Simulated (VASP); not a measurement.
Runs of VASP 6.6.1 on WS2. The structure is that of space group R3m (No. 160), or close to it. The cells are those of the table. 

| cell | gap on the mesh (eV) | pressure (GPa) | largest force (eV/Å) |
| --- | --- | --- | --- |
| a = 6.465 Å, angles 27.0°, 3 atoms | 1.04 | -0.9 | 1.16 |
| a = 6.811 Å, angles 24.9°, 3 atoms | (c) | (a) | 2.20 |
| a = 5.576 Å, angles 34.4°, 3 atoms | none | 2.7 | 1.88 |
| a = 5.828 Å, angles 32.0°, 3 atoms | 0.06 | 1.5 | 1.03 |
| a = 5.395 Å, angles 36.3°, 3 atoms | none | 3.5 | 2.37 |
| a = 5.971 Å, angles 30.7°, 3 atoms | 0.58 | 0.8 | 0.52 |
| a = 7.151 Å, angles 23.1°, 3 atoms | none | (b) | 2.94 |

Alike in all rows: task single point; level PBEsol+D3(BJ); potentials or basis VASP PAW PBE potentials, release 64 (W_sv, S); no spin polarisation; k mesh 12 × 12 × 12; cutoff (eV) 520; smearing gaussian 0.05 eV.

Question: Fill in the values left out.

Answer: (a) -1.0; (b) -0.1; (c) 0.78.

Caveats: the PAW data sets were made with another functional, which shifts forces and pressure a little; spin-orbit coupling is left out, which moves the levels of the heavy elements; the stress differs along the axes, from -15 to 6 GPa (at least some runs); the stress differs along the axes, from -29 to 13 GPa (at least some runs); the stress differs along the axes, from -7 to 23 GPa (at least some runs); the stress differs along the axes, from -4 to 13 GPa (at least some runs); the stress differs along the axes, from -9 to 29 GPa (at least some runs).

A k mesh can miss the band edges, and the runs leave out spin-orbit coupling on W.

A gap of «none» marks levels without a gap at the run's occupations.

Run times: 7 timed runs behind this (PBEsol+D3(BJ) single point; inputs of 3 atoms) took 2.7 to 11 min of wall time each (median 5.7 min), on one MPI rank of AMD EPYC 9R45 (Zen 5). Launch command: `mpirun -np 1 vasp_std > vasp.out`. The hosts were shared with other jobs, which can slow a run.
